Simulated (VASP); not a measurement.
# Al2Ru (C2/m) in VASP: single point with r2SCAN

Aim: the single point of Al2Ru with r2SCAN.

Everything below comes from runs of VASP 6.6.1. Logs are shortened: lines on timing, memory, paths and dates and some standing lists are left out, and cuts for length are marked.

**1. The cell of the first run**

It takes space group C2/m (No. 12, monoclinic). Conventional cell: a = 8.841 Å, b = 3.122 Å, c = 3.122 Å, α = 90.00°, β = 107.21°, γ = 90.00°. Al (site symmetry m) has 5 Ru at 2.53 to 2.89 Å and 9 Al at 2.64 to 3.12 Å within 3.3 Å. Ru (site symmetry 2/m) has 10 Al at 2.53 to 2.89 Å and 4 Ru at 3.12 Å within 3.3 Å.

**2. Single point, r2SCAN (shear of c along a, cell held: +6.0 %, then relaxed in part)**

POSCAR

```
Al2Ru
1.0
    3.1218205062      0.0000000000      0.0000000000
    0.0000000000      3.1218205062      0.0000000000
    0.5066990062      0.0000000000      8.4449834362
Al Ru
4 2
Direct
    0.5004468884      0.5000000000      0.1589650928
   -0.0004468884      0.0000000000      0.3410349072
    0.0004468884      0.0000000000      0.6589650928
    0.4995531116      0.5000000000      0.8410349072
    0.0000000000      0.0000000000      0.0000000000
    0.5000000000      0.5000000000      0.5000000000
```

INCAR.step1

```
SYSTEM = Al2Ru
PREC = Accurate
ENCUT = 520
ISMEAR = 0
SIGMA = 0.1
LREAL = .FALSE.
LASPH = .TRUE.
NELM = 100
NBANDS = 29
GGA = PE
ALGO = Normal
EDIFF = 1E-4
LWAVE = .TRUE.
LCHARG = .FALSE.
```

INCAR.step2

```
SYSTEM = Al2Ru
PREC = Accurate
ENCUT = 520
EDIFF = 1E-7
ISMEAR = 0
SIGMA = 0.1
LREAL = .FALSE.
LASPH = .TRUE.
NELM = 100
ALGO = Normal
ISIF = 2
LWAVE = .FALSE.
LCHARG = .FALSE.
METAGGA = R2SCAN
LMIXTAU = .TRUE.
NBANDS = 29
ISTART = 1
```

KPOINTS

```
regular mesh
0
G
  12 12 4
  0 0 0
```

Potentials or basis: VASP PAW PBE potentials, release 64 (Al, Ru_pv).

Started as:

```bash
> cat potpaw_PBE.64/Al/POTCAR potpaw_PBE.64/Ru_pv/POTCAR > POTCAR
> cp INCAR.step1 INCAR
> mpirun -np 1 vasp_std > vasp.out
> cp INCAR.step2 INCAR
> mpirun -np 1 vasp_std > vasp.out
```

OUTCAR:

```text
SYSTEM = Al2Ru
   PREC = Accurate
   ENCUT = 520
   EDIFF = 1E-7
   ISMEAR = 0
   LREAL = .FALSE.
   LASPH = .TRUE.
   NELM = 100
   ISIF = 2
   METAGGA = R2SCAN
   ISTART = 1

 ion  position               nearest neighbor table
   1  0.500  0.500  0.159-   5 2.53   5 2.53   5 2.63   5 2.63   2 2.64   2 2.64   4 2.69   2 2.74
                             2 2.74   6 2.89
   2  1.000  0.000  0.341-   6 2.53   6 2.53   6 2.63   6 2.63   1 2.64   1 2.64   3 2.69   1 2.74
                             1 2.74   5 2.89
   3  0.000  0.000  0.659-   6 2.53   6 2.53   6 2.63   6 2.63   4 2.64   4 2.64   2 2.69   4 2.74
                             4 2.74   5 2.89
   4  0.500  0.500  0.841-   5 2.53   5 2.53   5 2.63   5 2.63   3 2.64   3 2.64   1 2.69   3 2.74
                             3 2.74   6 2.89
   5  0.000  0.000  0.000-   1 2.53   4 2.53   1 2.53   4 2.53   1 2.63   1 2.63   4 2.63   4 2.63
                             3 2.89   2 2.89
   6  0.500  0.500  0.500-   2 2.53   3 2.53   2 2.53   3 2.53   3 2.63   3 2.63   2 2.63   2 2.63
                             1 2.89   4 2.89

  LATTYP: Found a simple monoclinic cell.
 ALAT       =     3.1218205062
 B/A-ratio  =     1.0000000000
 C/A-ratio  =     2.7100119092
 COS(beta)  =    -0.0598922907

  Lattice vectors:

 A1 = (   3.1218205062,   0.0000000000,   0.0000000000)
 A2 = (   0.0000000000,  -3.1218205062,   0.0000000000)
 A3 = (  -0.5066990062,   0.0000000000,  -8.4449834362)

Analysis of symmetry for initial positions (statically):
=====================================================================
 Subroutine PRICEL returns following result:

  LATTYP: Found a base centered monoclinic cell.
 ALAT       =     8.8406224723
 B/A-ratio  =     0.3531222508
 C/A-ratio  =     0.3531222508
 COS(beta)  =    -0.2958073946

  Lattice vectors:

 A1 = (  -1.3075607500,   1.5609102531,   4.2224917181)
 A2 = (  -1.3075607500,  -1.5609102531,   4.2224917181)
 A3 = (   3.1218205062,  -0.0000000000,  -0.0000000000)

   2 primitive cells build up your supercell.

 Routine SETGRP: Setting up the symmetry group for a
 simple monoclinic supercell.

 Subroutine GETGRP returns: Found  4 space group operations
 (whereof  4 operations were pure point group operations)
 out of a pool of  4 trial point group operations.

The static configuration has the point symmetry C_2h.

Analysis of symmetry for dynamics (positions and initial velocities):
=====================================================================
 Subroutine PRICEL returns following result:

[... 125 lines left out ...]
   EDIFFG = 0.1E-05   stopping-criterion for IOM
   NSW    =      0    number of steps for IOM
   IBRION =     -1    ionic relax: 0-MD 1-quasi-New 2-CG
   NFREE  =      0    steps in history (QN), initial steepest desc. (CG)
   ISIF   =      2    stress and relaxation
   ISYM   =      2    0-nonsym 1-usesym 2-fastsym
   POTIM  = 0.5000    time-step for ionic-motion
   TEBEG  =    0.0;   TEEND  =   0.0 temperature during run
   PSTRESS=    0.0 pullay stress
   NELECT =      40.0000    total number of electrons
   NUPDOWN=      -1.0000    fix difference up-down
   EMIN   =  10.00;   EMAX   =-10.00  energy-range for DOS
   EFERMI =   0.00;   METHOD = LEGACY
   ISMEAR =     0;   SIGMA  =   0.10  broadening in eV -4-tet -1-fermi 0-gaus
   EFERMI_NEDOS =   21; number of points for ismear=-14 and -15
   IALGO  =     38    algorithm
   IMIX   =      4    mixing-type and parameters
     AMIX     =   0.40;   BMIX     =  1.00
     AMIX_MAG =   1.60;   BMIX_MAG =  1.00
  volume/ion in A,a.u.               =      13.72        92.57
  Fermi-wavevector in a.u.,A,eV,Ry     =   1.287133  2.432328 22.540911  1.656710
  Thomas-Fermi vector in A             =   2.419165
   LORBIT       =      0    0 simple, 1 ext, 2 COOP (PROOUT), +10 PAW based schemes
   METAGGA = R2SCAN    functional components
   LHFCALC =     F    Hartree Fock is set to
   AEXX    =    0.0000 exact exchange contribution
   IVDW    =     0    specifies the selected vdW correction
   LEPSILON=     F    determine dielectric tensor
   LRPA    =     F    only Hartree local field effects (RPA)
 non-spin polarized calculation
 Gauss-broadening in eV      SIGMA  =   0.10
  energy-cutoff  :      520.00
  volume of cell :       82.30
 maximum number of plane-waves:      2252
   NGX = 11   NGY = 11   NGZ = 31

 number of electron      39.9999988 magnetization

 Free energy of the ion-electron system (eV)
  ---------------------------------------------------
  ext. energy  EPLUGINS =         0.00000000
  ---------------------------------------------------
  free energy    TOTEN  =       -82.18054964 eV

  energy without entropy =      -82.17845997  energy(sigma->0) =      -82.17950480

 E-fermi :  10.6642     XC(G=0): -12.8573

 val. band max:       10.6371808933   @ k =   0.3333   0.3333   0.0000
 cond. band min:      10.7060082025   @ k =   0.2500   0.2500   0.0000
 fundamental gap:      0.0688273092
 Fermi energy:        10.6641767094

 k-point     1 :       0.0000    0.0000    0.0000
  band No.  band energies     occupation
      1     -33.4685      2.00000
      2     -33.4684      2.00000
      3     -33.4654      2.00000
      4     -33.4652      2.00000
      5     -33.3886      2.00000
      6     -33.3857      2.00000
[... 757 lines left out ...]
     28      17.3156      0.00000
     29      19.3692      0.00000

 [... further k-points ...]

------------------------ aborting loop because EDIFF is reached ----------------------------------------

  FORCE on cell =-STRESS in cart. coord.  units (eV):
  Direction    XX          YY          ZZ          XY          YZ          ZX
  --------------------------------------------------------------------------------------
  -------------------------------------------------------------------------------------
  Total       -0.0238672      0.3463717      0.3607019      0.0000000      0.0000000     -5.5767941
  in kB       -0.4646200      6.7427688      7.0217332      0.0000000      0.0000000   -108.5626742
  external PRESSURE =       4.4332940 kB  Pullay stress =       0.0000000 kB

 VOLUME and BASIS-vectors are now :
 -----------------------------------------------------------------------------
  energy-cutoff  :      520.00
  volume of cell :       82.30
      direct lattice vectors                 reciprocal lattice vectors
     3.121820506  0.000000000  0.000000000     0.320325912  0.000000000 -0.019219555
     0.000000000  3.121820506  0.000000000     0.000000000  0.320325912  0.000000000
     0.506699006  0.000000000  8.444983436     0.000000000  0.000000000  0.118413495

 POSITION                                       TOTAL-FORCE (eV/Angst)
 -----------------------------------------------------------------------------------
      1.64285      1.56091      1.34246         0.000074     -0.000000      0.014731
      3.29323      0.00000      2.88003        -0.000074     -0.000000     -0.014731
      0.33529      0.00000      5.56495         0.000074      0.000000      0.014731
      1.98567      1.56091      7.10253        -0.000074     -0.000000     -0.014731
      0.00000      0.00000      0.00000         0.000000      0.000000     -0.000000
      1.81426      1.56091      4.22249         0.000000     -0.000000      0.000000
 -----------------------------------------------------------------------------------
    total drift:                                0.000000      0.000000      0.000000

  FREE ENERGIE OF THE ION-ELECTRON SYSTEM (eV)
  ---------------------------------------------------
  free  energy   TOTEN  =       -82.1805496350 eV

  energy  without entropy=      -82.1784599652  energy(sigma->0) =      -82.17950480
```

OUTCAR.step1:

```text
SYSTEM = Al2Ru
   PREC = Accurate
   ENCUT = 520
   ISMEAR = 0
   LREAL = .FALSE.
   LASPH = .TRUE.
[... 1033 lines left out ...]
      1.98567      1.56091      7.10253         0.019928      0.000000     -0.075902
      0.00000      0.00000      0.00000        -0.000000      0.000000     -0.000000
      1.81426      1.56091      4.22249         0.000000     -0.000000     -0.000000
 -----------------------------------------------------------------------------------
    total drift:                                0.000000      0.000000      0.000000

  FREE ENERGIE OF THE ION-ELECTRON SYSTEM (eV)
  ---------------------------------------------------
  free  energy   TOTEN  =       -37.2479004627 eV

  energy  without entropy=      -37.2445059450  energy(sigma->0) =      -37.24620320
```

OSZICAR.step1:

```text
N       E                     dE             d eps       ncg     rms          rms(c)
DAV:   1     0.288452335734E+03    0.28845E+03   -0.21178E+04 11676   0.130E+03
DAV:   2    -0.282618373840E+02   -0.31671E+03   -0.30581E+03 11367   0.344E+02
DAV:   3    -0.387850101595E+02   -0.10523E+02   -0.10344E+02 13015   0.595E+01
DAV:   4    -0.389272229062E+02   -0.14221E+00   -0.14206E+00 12307   0.666E+00
DAV:   5    -0.389303459118E+02   -0.31230E-02   -0.31228E-02 13224   0.103E+00    0.180E+01
DAV:   6    -0.379294424874E+02    0.10009E+01   -0.12401E+01 11947   0.241E+01    0.531E+00
DAV:   7    -0.374018661710E+02    0.52758E+00   -0.41827E+00 11788   0.136E+01    0.454E+00
DAV:   8    -0.372549821250E+02    0.14688E+00   -0.37856E-01 11891   0.468E+00    0.866E-01
DAV:   9    -0.372486288099E+02    0.63533E-02   -0.21146E-02 12711   0.827E-01    0.433E-01
DAV:  10    -0.372482614104E+02    0.36740E-03   -0.78529E-03 12023   0.625E-01    0.201E-01
DAV:  11    -0.372479074139E+02    0.35400E-03   -0.17080E-03 11970   0.307E-01    0.360E-02
DAV:  12    -0.372479004627E+02    0.69512E-05   -0.45049E-05  6488   0.419E-02
   1 F= -.37247900E+02 E0= -.37246203E+02  d E =-.339452E-02
```

It took 9.4 min on 1 thread of Intel Xeon Platinum 8559C (Emerald Rapids), shared host; peak memory 0.45 GiB.

What came out:

```yaml
Free_energy: -82.1805 eV
Pressure: 0.4 GPa
Largest_force: 0.015 eV/Å
Band_gap_on_the_k_mesh: zero (bands 20 and 21 overlap by 0.16 eV)
```

Forces on the atoms (eV/Å):
```
Al   0.000  0.000  0.015
Al   0.000  0.000 -0.015
Al   0.000  0.000  0.015
Al   0.000  0.000 -0.015
Ru   0.000  0.000  0.000
Ru   0.000  0.000  0.000
```

Stress tensor (GPa, compression positive):
```
 -0.05   0.00 -10.86
  0.00   0.67   0.00
-10.86   0.00   0.70
```

Caveat: the cell differs from its parent crystal (shear of c along a, cell held: +6.0 %, then relaxed in part); the PAW data sets were made with another functional, which shifts forces and pressure a little.

The gap in the log of VASP goes by the Fermi energy; the results here count the filled bands.